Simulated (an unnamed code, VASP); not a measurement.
**Two plane-wave programs on Na3H2**

File INCAR:

```
SYSTEM = Na3H2
PREC = Accurate
ENCUT = 600
EDIFF = 1E-6
ISMEAR = 0
SIGMA = 0.1
LREAL = .FALSE.
LASPH = .TRUE.
NELM = 60
ALGO = Normal
ISIF = 3
LWAVE = .FALSE.
LCHARG = .FALSE.
GGA = PE
IBRION = 2
NSW = 100
EDIFFG = -0.01
```

File KPOINTS:

```
regular mesh
0
G
  8 8 6
  0 0 0
```

POSCAR

```
Na3H2
1.0
    4.4139805200      0.0000000000      0.0000000000
    0.0000000000      4.4139805200      0.0000000000
    0.0000000000      0.0000000000      6.2423111100
Na H
3 2
Direct
    0.0000000000      0.0000000000      0.0000000000
    0.5000000000      0.5000000000      0.5000000000
    0.0000000000      0.0000000000      0.5000000000
    0.5000000000      0.0000000000      0.7500000000
    0.0000000000      0.5000000000      0.2500000000
```

Input for the unnamed code:

```yaml
crystal:
  lattice:
    - [4.41398052, 0.0, 0.0]
    - [0.0, 4.41398052, 0.0]
    - [0.0, 0.0, 6.24231111]
  atoms:
    - { symbol: Na, position: [0.0, 0.0, 0.0] }
    - { symbol: Na, position: [0.5, 0.5, 0.5] }
    - { symbol: Na, position: [0.0, 0.0, 0.5] }
    - { symbol: H, position: [0.5, 0.0, 0.75] }
    - { symbol: H, position: [0.0, 0.5, 0.25] }
basis:
  ecutwfc: 420
kpoints:
  mp_grid: { grid: [8, 8, 6] }
hamiltonian:
  xc: pbe
scf:
  occupations: { method: gaussian, width: 0.1 }
output:
  forces: true
  stress: true
  eigenvalues: true
relax:
  adjacent_minimum: "off"
  f_tol: 0.01
  max_steps: 80
  cell: { stress_tol: 0.05 }
```

Change from the starting cell: ordered vacancies on the cation sites of antifluorite (P-4m2, No. 115).

Alike in both runs: task relaxation of cell and atoms; functional PBE; k mesh 8 × 8 × 6; occupations gaussian, width 0.1 eV; no spin polarisation.

```csv
,VASP,unnamed code
version,VASP 6.6.1,unnamed code
potentials or method,"VASP PAW PBE potentials, release 64 (Na_pv, H), cutoff 600 eV","scalar-relativistic, plane waves, PAW"
valence electrons in the cell,23,29
```

|  | VASP | unnamed code | unnamed code less VASP |
| --- | --- | --- | --- |
| gap on the k mesh at the Fermi level, each at its own relaxed structure (eV) | none | none | - |
| relaxed volume (Å³/atom) | 29.03 | 29.39 | +0.355 |
| relaxed length of the cell vector where the two differ most in proportion (Å) | 7.346 | 7.621 | +0.2742 |

A gap of «none» marks a metal or a gap that the smearing closes. VASP's potentials hold 23 valence electrons a cell and the unnamed code's 29, so a difference there can come from the potentials and not from the codes.

Noted on VASP's run: the volume moved by over 15 %.

How long it took:

|  | unnamed code | VASP |
| --- | --- | --- |
| wall time | 162 s | not given |
| run on | 1 thread | 1 core |
| processor | Arm Neoverse V2 | Intel Xeon Platinum 8488C (Sapphire Rapids) |
| launch command | `dft run input.yaml --threads 1 --pin off --max-ram 2048MiB --backend cpu --events-out ev --progress --plain --runs-dir out` | `mpirun -np 1 vasp_std > vasp.out` |

Each time is that of a single run on a host shared with other jobs, which can slow it. The unnamed code's time covers its whole relaxation, of 15 steps. The unnamed code was a development build.
